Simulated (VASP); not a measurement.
# Al2O3 (R-3c) in VASP: notebook, part 2 of 2

VASP 6.6.1.

## Step 4: Single point, PBE (9.64 Å³/atom)

This run uses another cell than the first one, of 9.64 Å³/atom.

INCAR

```
ALGO = Normal ; EDIFF = 1E-6
ENCUT = 520 ; GGA = PE
ISIF = 2 ; ISMEAR = 0
LASPH = T ; LCHARG = T
LELF = T ; LREAL = F
LVHAR = T ; LWAVE = F
NBANDS = 35 ; NELM = 100
PREC = Accurate ; SIGMA = 0.02
```

KPOINTS

```
k-points
0
Gamma
  6 6 6
```

POSCAR

```
Al2O3
1.0
    2.4792218636      1.4313794104      4.5257153739
   -2.4792218636      1.4313794104      4.5257153739
    0.0000000000     -2.8627588207      4.5257153739
Al O
4 6
Direct
    0.3522956730      0.3522956730      0.3522956730
    0.1477043270      0.1477043270      0.1477043270
    0.6477043270      0.6477043270      0.6477043270
    0.8522956730      0.8522956730      0.8522956730
    0.5553417940      0.9446582060      0.2500000000
    0.2500000000      0.5553417940      0.9446582060
    0.9446582060      0.2500000000      0.5553417940
    0.4446582060      0.0553417940      0.7500000000
    0.7500000000      0.4446582060      0.0553417940
    0.0553417940      0.7500000000      0.4446582060
```

Potentials or basis: VASP PAW PBE potentials, release 64 (Al, O).

Started as:

```
$ cat potpaw_PBE.64/Al/POTCAR potpaw_PBE.64/O/POTCAR > POTCAR
$ mpirun -np 1 vasp_std > vasp.out
```

OUTCAR:

```text
EDIFF = 1E-6
   ENCUT = 520
   GGA = PE
   ISIF = 2
   ISMEAR = 0
   LASPH = T
   LREAL = F
   NELM = 100
   PREC = Accurate

 ion  position               nearest neighbor table
   1  0.352  0.352  0.352-  10 1.94   8 1.94   9 1.94   5 2.05   6 2.05   7 2.05   2 2.78   3 2.91
                             3 2.91   3 2.91   2 3.35   2 3.35   2 3.35
   2  0.148  0.148  0.148-   9 1.94   8 1.94  10 1.94   5 2.05   7 2.05   6 2.05   1 2.78   4 2.91
                             4 2.91   4 2.91   1 3.35   1 3.35   1 3.35
   3  0.648  0.648  0.648-   7 1.94   5 1.94   6 1.94   8 2.05   9 2.05  10 2.05   4 2.78   1 2.91
                             1 2.91   1 2.91   4 3.35   4 3.35   4 3.35
   4  0.852  0.852  0.852-   6 1.94   5 1.94   7 1.94   8 2.05  10 2.05   9 2.05   3 2.78   2 2.91
                             2 2.91   2 2.91   3 3.35   3 3.35   3 3.35
   5  0.555  0.945  0.250-   3 1.94   4 1.94   1 2.05   2 2.05
   6  0.250  0.555  0.945-   4 1.94   3 1.94   1 2.05   2 2.05
   7  0.945  0.250  0.555-   3 1.94   4 1.94   2 2.05   1 2.05
   8  0.445  0.055  0.750-   1 1.94   2 1.94   3 2.05   4 2.05
   9  0.750  0.445  0.055-   2 1.94   1 1.94   3 2.05   4 2.05
  10  0.055  0.750  0.445-   1 1.94   2 1.94   4 2.05   3 2.05
[... 217 lines left out ...]
      6     -11.1753      2.00000
[... 901 lines left out ...]
     34      17.2540      0.00000
     35      17.3848      0.00000

 [... further k-points ...]

------------------------ aborting loop because EDIFF is reached ----------------------------------------

  FORCE on cell =-STRESS in cart. coord.  units (eV):
  Direction    XX          YY          ZZ          XY          YZ          ZX
  --------------------------------------------------------------------------------------
  -------------------------------------------------------------------------------------
  Total      -10.9514003    -10.9514003    -10.9871195      0.0000000     -0.0000000      0.0000000
  in kB     -182.0839185   -182.0839185   -182.6778047      0.0000000     -0.0000000      0.0000000
  external PRESSURE =    -182.2818805 kB  Pullay stress =       0.0000000 kB

 VOLUME and BASIS-vectors are now :
 -----------------------------------------------------------------------------
  energy-cutoff  :      520.00
  volume of cell :       96.36
      direct lattice vectors                 reciprocal lattice vectors
     2.479221864  1.431379410  4.525715374     0.201676182  0.116437798  0.073653181
    -2.479221864  1.431379410  4.525715374    -0.201676182  0.116437798  0.073653181
     0.000000000 -2.862758821  4.525715374     0.000000000 -0.232875596  0.073653181

 POSITION                                       TOTAL-FORCE (eV/Angst)
 -----------------------------------------------------------------------------------
      0.00000      0.00000      4.78317         0.000000     -0.000000     -0.000400
      0.00000      0.00000      2.00540         0.000000      0.000000      0.000400
      0.00000      0.00000      8.79398         0.000000      0.000000      0.000400
      0.00000      0.00000     11.57174         0.000000     -0.000000     -0.000400
     -0.96520      1.43138      7.92000        -0.005900     -0.000000      0.000000
     -0.75701     -1.55158      7.92000         0.002950     -0.005110      0.000000
      1.72221      0.12020      7.92000         0.002950      0.005110      0.000000
      0.96520     -1.43138      5.65714         0.005900     -0.000000      0.000000
      0.75701      1.55158      5.65714        -0.002950      0.005110      0.000000
     -1.72221     -0.12020      5.65714        -0.002950     -0.005110      0.000000
 -----------------------------------------------------------------------------------
    total drift:                                0.000000     -0.000000      0.000000

  FREE ENERGIE OF THE ION-ELECTRON SYSTEM (eV)
  ---------------------------------------------------
  free  energy   TOTEN  =       -74.2813322544 eV

  energy  without entropy=      -74.2813322544  energy(sigma->0) =      -74.28133225
```

stdout:

```text
POSCAR found type information on POSCAR AlO
 POSCAR found :  2 types and      10 ions
 scaLAPACK will be used
 LDA part: xc-table for (Slater+PW92), standard interpolation
 POSCAR, INCAR and KPOINTS ok, starting setup
 FFT: planning ... GRIDC
 FFT: planning ... GRID_SOFT
 FFT: planning ... GRID
 WAVECAR not read
 entering main loop
```

Wall time 60 s (1 thread of Intel Xeon 6975P-C (Granite Rapids), shared host); peak memory 0.26 GiB.

Results:

- Free energy: -74.2813 eV
- Pressure: -18.2 GPa
- Largest force: 0.006 eV/Å
- Band gap on the k mesh: 4.72 eV

Forces in eV/Å, atoms in the order of the input:
```
Al   0.000  0.000  0.000
Al   0.000  0.000  0.000
Al   0.000  0.000  0.000
Al   0.000  0.000  0.000
O   -0.006  0.000  0.000
O    0.003 -0.005  0.000
O    0.003  0.005  0.000
O    0.006  0.000  0.000
O   -0.003  0.005  0.000
O   -0.003 -0.005  0.000
```

Caveat: the cell stands under tension.

## Step 5: Relaxation of shape and atoms at fixed volume, PBE (7.71 Å³/atom)

This run uses another cell than the first one, of 7.71 Å³/atom.

INCAR

```
SYSTEM = Al2O3
ALGO     = Normal         ! electronic algorithm
EDIFF    = 1E-6           ! SCF threshold, eV
EDIFFG   = -0.01          ! ionic threshold
ENCUT    = 600            ! plane-wave cutoff, eV
GGA      = PE             ! functional
IBRION   = 2              ! ionic algorithm
ISIF     = 4              ! what is computed and relaxed
ISMEAR   = 0              ! smearing method
LASPH    = .True.         ! aspherical terms in the spheres
LCHARG   = .False.        ! write CHGCAR
LREAL    = .False.        ! projectors in reciprocal space
LWAVE    = .False.        ! write WAVECAR
NELM     = 80             ! most SCF steps
NSW      = 50             ! ionic steps
PREC     = Accurate       ! precision mode
SIGMA    = 0.02           ! smearing width, eV
```

KPOINTS

```
k-points
0
Gamma
  6 6 6
  0 0 0
```

POSCAR

```
Al2O3
1.0
    2.3070563140      1.3319795839      4.1811102514
   -2.3070563140      1.3319795839      4.1811102514
    0.0000000000     -2.6639591679      4.1811102513
Al O
4 6
Direct
    0.3520169930      0.3520169930      0.3520169930
    0.1479830070      0.1479830070      0.1479830070
    0.6479830070      0.6479830070      0.6479830070
    0.8520169930      0.8520169930      0.8520169930
    0.5569608540      0.9430391460      0.2500000000
    0.2500000000      0.5569608540      0.9430391460
    0.9430391460      0.2500000000      0.5569608540
    0.4430391460      0.0569608540      0.7500000000
    0.7500000000      0.4430391460      0.0569608540
    0.0569608540      0.7500000000      0.4430391460
```

Started as:

```
$ cat potpaw_PBE.64/Al/POTCAR potpaw_PBE.64/O/POTCAR > POTCAR
$ mpirun -np 1 vasp_std > vasp.out
```

Run time: 74 s. Hardware: 1 thread of Intel Xeon 6975P-C (Granite Rapids), shared host; peak memory 0.27 GiB.

The run converged. Its results:

```yaml
Free_energy: -73.7027 eV
Energy_gained_by_relaxing: 0.0 meV/atom
Ionic_steps: 3
Pressure_after_relaxing: 37.6 GPa
Largest_force_after_relaxing: 0.005 eV/Å
Band_gap_on_the_k_mesh: 7.44 eV
```

Forces on the atoms (eV/Å):
```
Al   0.000  0.000 -0.005
Al   0.000  0.000  0.005
Al   0.000  0.000  0.005
Al   0.000  0.000 -0.005
O    0.001  0.000  0.000
O   -0.001  0.001  0.000
O   -0.001 -0.001  0.000
O   -0.001  0.000  0.000
O    0.001 -0.001  0.000
O    0.001  0.001  0.000
```

The path:
| step | energy change (eV) | largest force (eV/Å) | pressure (GPa) | volume (Å³) |
| --- | --- | --- | --- | --- |
| 1 | 0.0000 | 0.0439 | 37.66 | 77.09 |
| 2 | -0.0004 | 0.0123 | 37.59 | 77.09 |
| 3 | -0.0004 | 0.0048 | 37.61 | 77.09 |

Final structure:
```yaml
crystal:
  lattice:
    - [2.30811, 1.33259, 4.17731]
    - [-2.30811, 1.33259, 4.17731]
    - [0.00000, -2.66517, 4.17731]
  atoms:
    - { symbol: Al, position: [0.35193, 0.35193, 0.35193] }
    - { symbol: Al, position: [0.14807, 0.14807, 0.14807] }
    - { symbol: Al, position: [0.64807, 0.64807, 0.64807] }
    - { symbol: Al, position: [0.85193, 0.85193, 0.85193] }
    - { symbol: O, position: [0.55732, 0.94268, 0.25000] }
    - { symbol: O, position: [0.25000, 0.55732, 0.94268] }
    - { symbol: O, position: [0.94268, 0.25000, 0.55732] }
    - { symbol: O, position: [0.44268, 0.05732, 0.75000] }
    - { symbol: O, position: [0.75000, 0.44268, 0.05732] }
    - { symbol: O, position: [0.05732, 0.75000, 0.44268] }
```

Levels at points of the mesh, in eV from the valence-band top:
```tsv
k point	band 20	band 21	band 22	band 23	band 24	band 25	band 26	band 27	band 28	band 29
(0.00, 0.00, 0.00)	-0.67	-0.67	-0.13	-0.13	0.00	7.44	9.81	12.01	12.42	12.42
(0.50, 0.00, 0.00)	-1.50	-1.11	-1.11	-0.38	-0.38	10.29	10.29	10.84	10.84	12.29
(0.50, 0.50, 0.00)	-1.48	-1.25	-1.11	-0.91	-0.36	9.96	10.85	10.86	11.41	12.06
(0.50, 0.50, 0.50)	-2.31	-0.53	-0.53	-0.53	-0.53	9.65	9.65	11.91	11.91	13.52
```

## Step 6: Single point, PBE

INCAR

```
SYSTEM = Al2O3
PREC     = Accurate       ! precision mode
ENCUT    = 520            ! plane-wave cutoff, eV
EDIFF    = 1E-6           ! SCF threshold, eV
ISMEAR   = 0              ! smearing method
SIGMA    = 0.01           ! smearing width, eV
LREAL    = Auto         
LASPH    = .True.         ! aspherical terms in the spheres
NELM     = 60             ! most SCF steps
ALGO     = Normal         ! electronic algorithm
ISIF     = 2              ! what is computed and relaxed
LWAVE    = .False.        ! write WAVECAR
LCHARG   = .False.        ! write CHGCAR
GGA      = PE             ! functional
NBANDS   = 180            ! bands
LUSENCCL = .False.
```

KPOINTS

```
Automatic mesh
0
Gamma
  2 2 2
  0.5 0.5 0.5
```

POSCAR

```
Al2O3
1.0
    0.0000000000      8.3289290079      0.0000000000
    7.2130641072     -1.3881548346     -4.3744984180
   -7.2130641072     -1.3881548346     -4.3744984180
Al O
24 36
Direct
    0.8239273240      0.8051153053      0.1384486386
    0.3239273240      0.6384486386      0.3051153053
    0.8239273240      0.1384486386      0.8051153053
    0.3239273240      0.9717819719      0.9717819719
    0.8239273240      0.4717819719      0.4717819719
    0.3239273240      0.3051153053      0.6384486386
    0.9260726760      0.1115513614      0.4448846947
    0.4260726760      0.9448846947      0.6115513614
    0.9260726760      0.4448846947      0.1115513614
    0.4260726760      0.2782180281      0.2782180281
    0.9260726760      0.7782180281      0.7782180281
    0.4260726760      0.6115513614      0.9448846947
    0.6760726760      0.3615513614      0.6948846947
    0.1760726760      0.1948846947      0.8615513614
    0.6760726760      0.6948846947      0.3615513614
    0.1760726760      0.5282180281      0.5282180281
    0.6760726760      0.0282180281      0.0282180281
    0.1760726760      0.8615513614      0.1948846947
    0.5739273240      0.0551153053      0.3884486386
    0.0739273240      0.8884486386      0.5551153053
    0.5739273240      0.3884486386      0.0551153053
    0.0739273240      0.2217819719      0.2217819719
    0.5739273240      0.7217819719      0.7217819719
    0.0739273240      0.5551153053      0.8884486386
    0.8750000000      0.3937238385      0.8562761615
    0.3750000000      0.2270571718      0.0229428282
    0.8750000000      0.7270571718      0.5229428282
    0.3750000000      0.5603905051      0.6896094949
    0.8750000000      0.0603905051      0.1896094949
    0.3750000000      0.8937238385      0.3562761615
    0.5280857577      0.4073047474      0.8426952526
    0.0280857577      0.2406380808      0.0093619192
    0.5280857577      0.7406380808      0.5093619192
    0.0280857577      0.5739714141      0.6760285859
    0.5280857577      0.0739714141      0.1760285859
    0.0280857577      0.9073047474      0.3426952526
    0.7219142423      0.5739714141      0.6760285859
    0.2219142423      0.4073047474      0.8426952526
    0.7219142423      0.9073047474      0.3426952526
    0.2219142423      0.7406380808      0.5093619192
    0.7219142423      0.2406380808      0.0093619192
    0.2219142423      0.0739714141      0.1760285859
    0.6250000000      0.7729428282      0.9770571718
    0.1250000000      0.6062761615      0.1437238385
    0.6250000000      0.1062761615      0.6437238385
    0.1250000000      0.9396094949      0.8103905051
    0.6250000000      0.4396094949      0.3103905051
    0.1250000000      0.2729428282      0.4770571718
    0.9719142423      0.7593619192      0.9906380808
    0.4719142423      0.5926952526      0.1573047474
    0.9719142423      0.0926952526      0.6573047474
    0.4719142423      0.9260285859      0.8239714141
    0.9719142423      0.4260285859      0.3239714141
    0.4719142423      0.2593619192      0.4906380808
    0.7780857577      0.5926952526      0.1573047474
    0.2780857577      0.4260285859      0.3239714141
    0.7780857577      0.9260285859      0.8239714141
    0.2780857577      0.7593619192      0.9906380808
    0.7780857577      0.2593619192      0.4906380808
    0.2780857577      0.0926952526      0.6573047474
```

Potentials or basis: VASP PAW PBE potentials, release 64 (Al, O).

Started as:

```
$ cat potpaw_PBE.64/Al/POTCAR potpaw_PBE.64/O/POTCAR > POTCAR
$ mpirun -np 1 vasp_std > vasp.out
```

Wall time 86 s (1 × NVIDIA H100 80GB with 1 thread of Intel Xeon Platinum 8481C at 2.70GHz (Sapphire Rapids), shared host); peak memory 1.5 GiB.

The run converged. Its results:

- Free energy: -448.8949 eV
- Pressure: -0.1 GPa
- Largest force: 0.007 eV/Å
- Band gap on the k mesh: 6.65 eV

Forces on the atoms (eV/Å):
```
Al   0.000 -0.002  0.006
Al   0.000 -0.002  0.006
Al   0.000 -0.002  0.006
Al   0.000 -0.002  0.006
Al   0.000 -0.002  0.006
Al   0.000 -0.002  0.006
Al   0.000  0.002 -0.006
Al   0.000  0.002 -0.006
Al   0.000  0.002 -0.006
Al   0.000  0.002 -0.006
Al   0.000  0.002 -0.006
Al   0.000  0.002 -0.006
Al   0.000  0.002 -0.006
Al   0.000  0.002 -0.006
Al   0.000  0.002 -0.006
Al   0.000  0.002 -0.006
Al   0.000  0.002 -0.006
Al   0.000  0.002 -0.006
Al   0.000 -0.002  0.006
Al   0.000 -0.002  0.006
Al   0.000 -0.002  0.006
Al   0.000 -0.002  0.006
Al   0.000 -0.002  0.006
Al   0.000 -0.002  0.006
O   -0.002  0.000  0.000
O   -0.002  0.000  0.000
O   -0.002  0.000  0.000
O   -0.002  0.000  0.000
O   -0.002  0.000  0.000
O   -0.002  0.000  0.000
O    0.001 -0.001  0.001
O    0.001 -0.001  0.001
O    0.001 -0.001  0.001
O    0.001 -0.001  0.001
O    0.001 -0.001  0.001
O    0.001 -0.001  0.001
O    0.001  0.001 -0.001
O    0.001  0.001 -0.001
O    0.001  0.001 -0.001
O    0.001  0.001 -0.001
O    0.001  0.001 -0.001
O    0.001  0.001 -0.001
O    0.002  0.000  0.000
O    0.002  0.000  0.000
O    0.002  0.000  0.000
O    0.002  0.000  0.000
O    0.002  0.000  0.000
O    0.002  0.000  0.000
O   -0.001  0.001 -0.001
O   -0.001  0.001 -0.001
O   -0.001  0.001 -0.001
O   -0.001  0.001 -0.001
O   -0.001  0.001 -0.001
O   -0.001  0.001 -0.001
O   -0.001 -0.001  0.001
O   -0.001 -0.001  0.001
O   -0.001 -0.001  0.001
O   -0.001 -0.001  0.001
O   -0.001 -0.001  0.001
O   -0.001 -0.001  0.001
```

Levels at points of the mesh, in eV from the valence-band top:
```csv
k point,band 141,band 142,band 143,band 144,band 145,band 146,band 147,band 148
"(0.25, 0.25, 0.25)",-0.20,-0.20,-0.18,-0.16,7.40,8.00,8.00,8.20
```

Caveat: a shifted mesh leaves out Γ, where band edges can lie.

## Step 7: Overview

```tsv
task	cell	k mesh	cutoff (eV)	smearing	gap on the mesh (eV)	pressure (GPa)	largest force (eV/Å)
single point	a = 5.235 Å, angles 55.3°, 10 atoms, atomic positions A	6 × 6 × 6	520	gaussian 0.02 eV	5.50	-6.6	-
single point	a = 5.287 Å, angles 55.2°, 10 atoms, atomic positions B	6 × 6 × 6	520	gaussian 0.02 eV	5.16	-12.1	-
single point	a = 5.355 Å, angles 55.2°, 10 atoms, atomic positions C	6 × 6 × 6	520	gaussian 0.02 eV	4.72	-18.2	0.01
relaxation of shape and atoms at fixed volume	relaxed from a = 4.958 Å, angles 55.5°, 10 atoms, atomic positions D	6 × 6 × 6	600	gaussian 0.02 eV	7.44	37.6	-
single point	a = 8.329, b = 8.549, c = 8.549 Å, angles 115.1, 99.3, 99.3°, 60 atoms, atomic positions E	2 × 2 × 2, shifted	520	gaussian 0.01 eV	6.65	-0.1	0.01
```

Alike in all rows: level PBE; potentials or basis VASP PAW PBE potentials, release 64 (Al, O); no spin polarisation.

Caveats: the cell stands under tension (at least some runs); a shifted mesh leaves out Γ, where band edges can lie (at least some runs).

Total energies depend on the potentials used, so only differences within one code and one set of settings carry meaning.

## Step 8: Against experiment

Step 6. Measured gap of Al2O3: 8.7 eV (optical; quoted in “Multi-petahertz electron interference in Cr:Al2O3 solid-state material”, 2018, pmc:5906618). This calculation gives 6.65 eV (-2.05 eV). The value is that of PBE on a finite k mesh, which can miss the band edges, without temperature or zero-point motion. Semilocal functionals fall short of measured gaps as a rule.
